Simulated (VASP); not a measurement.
Input of a VASP 6.6.1 run:

INCAR

```
ALGO = Normal
EDIFF = 1E-6
ENCUT = 520
GGA = PE
ISIF = 2
ISMEAR = 0
KPAR = 2
LASPH = T
LCHARG = F
LREAL = F
LWAVE = F
NBANDS = 61
NELM = 60
PREC = Accurate
SIGMA = 0.15
```

KPOINTS

```
k-points
0
Gamma
  14 14 4
```

The input POSCAR:

```
Ta4O
1.0
   -3.2547070438      0.0000000000      0.0000000000
    0.0000000000     -3.2547070438      0.0000000000
   -0.3254707044      0.0000000000     14.7907733139
Ta O
8 2
Direct
    0.9929250000      1.0000000000      0.0707500000
    0.9429250000      1.0000000000      0.5707500000
    0.4787793636      0.5000000000      0.2122063644
    0.4287793636      0.5000000000      0.7122063644
    0.4070706364      0.5000000000      0.9292936356
    0.4570706364      0.5000000000      0.4292936356
    0.9179250000      0.0000000000      0.8207500000
    0.9679250000      0.0000000000      0.3207500000
    0.4929250000      0.5000000000      0.0707500000
    0.4429250000      0.5000000000      0.5707500000
```

Potentials or basis: VASP PAW PBE potentials, release 64 (Ta_pv, O).

Command:

```console
$ cat potpaw_PBE.64/Ta_pv/POTCAR potpaw_PBE.64/O/POTCAR > POTCAR
$ mpirun -np 2 vasp_std > vasp.out
```

Problem. Estimate the largest force.

Solution. 0.857 eV/Å.

Problem. Predict the band gap on the k mesh.

Solution. Zero (bands 50 and 51 overlap by 1.00 eV).

Problem. Estimate the pressure.

Solution. 0.5 GPa.

Stress tensor (GPa, compression positive):
```
0.42 0.00 0.73
0.00 0.44 0.00
0.73 0.00 0.74
```

Caveat: the cell differs from its parent crystal (the part above a cut slid along it); spin-orbit coupling is left out, which moves the levels of the heavy elements.

Run time: the PBE single point behind this (10 atoms in its input) took 12 min of wall time on 2 MPI ranks of Intel Xeon 6975P-C (Granite Rapids). The host was shared with other jobs.
